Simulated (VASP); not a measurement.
**Te: single point with PBEsol**

Crystal: Te.

```
CELL_PARAMETERS angstrom
0.00000 3.52883 3.52883
3.52883 0.00000 3.52883
3.52883 3.52883 0.00000
ATOMIC_POSITIONS crystal
Te 0.87500 0.87500 0.87500
Te 0.12500 0.12500 0.12500
```

This isn't the form of Te at room conditions, which is trigonal, of chains.

```json
{"Program": "VASP 6.6.1", "Task": "single point", "Functional": "PBEsol", "Potentials or basis": "VASP PAW PBE potentials, release 64 (Te)", "Cutoff": "520 eV", "k mesh": "10 × 10 × 10", "Occupations": "fermi-dirac, width 0.1 eV", "Spin": "no spin polarisation", "Dipole correction": "no", "Further INCAR settings": "ALGO = Normal; EDIFF = 1e-07; NBANDS = 13"}
```

```yaml
Pressure: 0.1 GPa
Band_gap_on_the_k_mesh: zero (bands 6 and 7 overlap by 0.97 eV)
```

Levels at points of the mesh, in eV from the Fermi level:
| k point | band 2 | band 3 | band 4 | band 5 | band 6 | band 7 | band 8 | band 9 | band 10 | band 11 |
| --- | --- | --- | --- | --- | --- | --- | --- | --- | --- | --- |
| (0.00, 0.00, 0.00) | -8.58 | -3.11 | -3.11 | -3.11 | -0.73 | -0.73 | -0.73 | 3.50 | 5.90 | 5.90 |
| (0.50, 0.00, 0.00) | -10.34 | -3.74 | -3.74 | -3.58 | 0.24 | 0.24 | 1.71 | 5.34 | 5.53 | 6.28 |
| (0.50, 0.50, 0.00) | -11.43 | -4.41 | -4.41 | -1.68 | -1.68 | 2.08 | 2.08 | 5.06 | 5.06 | 7.61 |

It took 34 s on 1 thread of Intel(R) Xeon(R) Platinum 8488C (Sapphire Rapids), with other jobs on the host, peak memory 0.24 GiB.

Caveat: the PAW data sets were made with another functional, which shifts forces and pressure a little; spin-orbit coupling is left out, which moves the levels of the heavy elements.
